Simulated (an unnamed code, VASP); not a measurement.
**Li2O in VASP and in the unnamed code**

Contents of INCAR:

```
SYSTEM = Li2O
  PREC = Accurate
  ENCUT = 650
  EDIFF = 1E-8
  ISMEAR = -1
  SIGMA = 0.03
  LREAL = .False.
  LASPH = .True.
  NELM = 120
  ALGO = Normal
  ISIF = 2
  LWAVE = .False.
  LCHARG = .False.
  GGA = CA
  LEFG = .True.
  NBANDS = 13
  GGA_COMPAT = .False.
```

The input KPOINTS:

```
regular mesh
0
Gamma
  9 9 9
  0 0 0
```

File POSCAR:

```
Li2O
1.0
    0.0000000000      2.3050000000      2.3050000000
    2.3050000000      0.0000000000      2.3050000000
    2.3050000000      2.3050000000      0.0000000000
Li O
2 1
Direct
    0.1975000000      0.1975000000      0.1975000000
    0.7500000000      0.7500000000      0.7500000000
    0.0525000000      0.0525000000      0.0525000000
```

Input for the unnamed code:

```yaml
crystal:
  lattice:
    - [0.0, 2.305, 2.305]
    - [2.305, 0.0, 2.305]
    - [2.305, 2.305, 0.0]
  atoms:
    - { symbol: Li, position: [0.1975, 0.1975, 0.1975] }
    - { symbol: Li, position: [0.75, 0.75, 0.75] }
    - { symbol: O, position: [0.0525, 0.0525, 0.0525] }
kpoints:
  mp_grid: { grid: [9, 9, 9] }
scf:
  occupations: { method: fermi_dirac, width: 0.03 }
hamiltonian:
  xc: lda
  pseudopotentials: { kind: paw }
output:
  forces: true
  stress: true
  eigenvalues: true
  efg: { contact_densities: true }
  populations: true
```

Change from the starting cell: shortest bond scaled by 0.58, PAW files.

Alike in both runs: task electric field gradients; functional LDA; k mesh 9 × 9 × 9; occupations fermi-dirac, width 0.03 eV; no spin polarisation.

```csv
,VASP,unnamed code
version,VASP 6.6.1,unnamed code
potentials or method,"VASP PAW LDA potentials, release 64 (Li_sv, O)","PAW with the unnamed code's default frozen-core files, scalar-relativistic"
plane-wave cutoff (eV),650,420
valence electrons in the cell,12,12
```

VASP gave:

* gap on the k mesh at the Fermi level (eV): 4.62
* pressure (GPa): 69.8
* traceless stress, the component that is largest in VASP (GPa): 69.34
* rms of the force components (eV/Å): 14.079
* size of Vzz on the site where it differs most (V/Å²): 21.3

Q: Which values does the unnamed code return?

A: gap on the k mesh at the Fermi level (eV): 4.66; pressure (GPa): 54.8; traceless stress, the component that is largest in VASP (GPa): 53.21; rms of the force components (eV/Å): 11.081; size of Vzz on the site where it differs most (V/Å²): 0.7.

LDA's correlation is that of Perdew and Zunger in VASP and of Perdew and Wang (1992) in the unnamed code. Atom by atom the forces differ by 2.997 eV/Å (rms over components). The pressures are high and differ by over a tenth, so treat them with care.

Noted on VASP's run: the cell as given lies far from equilibrium.

How long it took:

- unnamed code: 3.8 s of wall time on 1 thread of an Arm Neoverse V1, started by `dft run input.yaml --threads 1 --pin off --max-ram 3072MiB --backend cpu --events-out ev --progress --plain --runs-dir out`.

Each time is that of a single run on a shared host, so it is rough. A run may also have computed things that aren't shown. The unnamed code was a development build. These times show the scale of the cost.
